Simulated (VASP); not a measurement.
The system is CrN.

```
Cr N
1.0
     2.60648    0.00000    0.00000
     0.00000    2.60648    0.00000
     0.00000    0.00000    2.60648
Cr N
1 1
Direct
  0.00000 0.00000 0.00000
  0.50000 0.50000 0.50000
```

Base run:

* Program: VASP 6.6.1
* Functional: PBE
* Potentials or basis: VASP PAW PBE potentials, release 64 (Cr_pv, N)
* Cutoff: 600 eV
* k mesh: 10 × 10 × 10
* Occupations: fermi-dirac, width 0.05 eV
* Spin: collinear spin, ferromagnetic start
* Starting moments: [3.0, 0.0] μB
* Hubbard terms: Cr d U = 2.0 eV

Its results: pressure -15.9 GPa; net moment 1.57 μB per cell; site moments Cr +1.96; N -0.37 μB.

Q: The run is repeated on the same cell with these changes: hubbard terms from Cr d U = 2.0 eV to none. What comes out?

A: Pressure -27.2 GPa; net moment 1.09 μB per cell; site moments Cr +1.27; N -0.19 μB.

Caveats: the cell stands under tension; a cell with one magnetic atom can't hold antiferromagnetic order, which such compounds often take.

Wall times with 2 atoms in the input: PBE single point, 27 s; PBE+U single point, 52 s. They ran on one MPI rank of Intel Xeon (Emerald Rapids). Launch command: `mpirun -np 1 vasp_std > vasp.out`. This isn't a like-for-like benchmark. The hosts were shared with other jobs.
